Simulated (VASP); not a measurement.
Here is a VASP 6.6.1 calculation.

Contents of INCAR:

```
PREC = Accurate
ENCUT = 520
EDIFF = 1E-6
ISMEAR = 0
SIGMA = 0.1
LREAL = F
LASPH = T
NELM = 100
ALGO = Normal
ISIF = 2
LWAVE = F
LCHARG = F
GGA = PE
NBANDS = 26
```

KPOINTS

```
Automatic mesh
0
Gamma
  6 6 2
```

The input POSCAR:

```
Al2InSb3
1.0
    4.4933264000      0.0000000000      0.0000000000
   -2.2466632000      3.8913348000      0.0000000000
    0.0000000000      0.0000000000     11.0271845000
Al In Sb
2 1 3
Direct
    0.3333333000      0.6666667000      0.4110930000
    0.6666667000      0.3333333000      0.0882310000
    0.0000000000      0.0000000000      0.7516650000
    0.0000000000      0.0000000000      0.0111340000
    0.3333333000      0.6666667000      0.6545420000
    0.6666667000      0.3333333000      0.3333350000
```

Potentials or basis: VASP PAW PBE potentials, release 64 (Al, In_d, Sb).

Command:

```bash
$ cat potpaw_PBE.64/Al/POTCAR potpaw_PBE.64/In_d/POTCAR potpaw_PBE.64/Sb/POTCAR > POTCAR
$ mpirun -np 1 vasp_std > vasp.out
```

Task: What does it give for the largest force?

Result: 0.013 eV/Å.

Task: What does it give for the band gap on the k mesh?

Result: 0.45 eV.

Task: Estimate the pressure.

Result: 0.1 GPa.

Stress tensor (GPa, compression positive):
```
 0.13  0.00  0.00
 0.00  0.13  0.00
 0.00  0.00 -0.02
```

Caveat: semilocal functionals underestimate gaps, and a narrow one can read as zero; spin-orbit coupling is left out, which moves the levels of the heavy elements. A k mesh can miss the band edges.

Time and hardware: the PBE single point behind this (6 atoms in its input) needed 46 s (wall time) on one MPI rank of AMD EPYC 9R45 (Zen 5). The host was shared with other jobs.
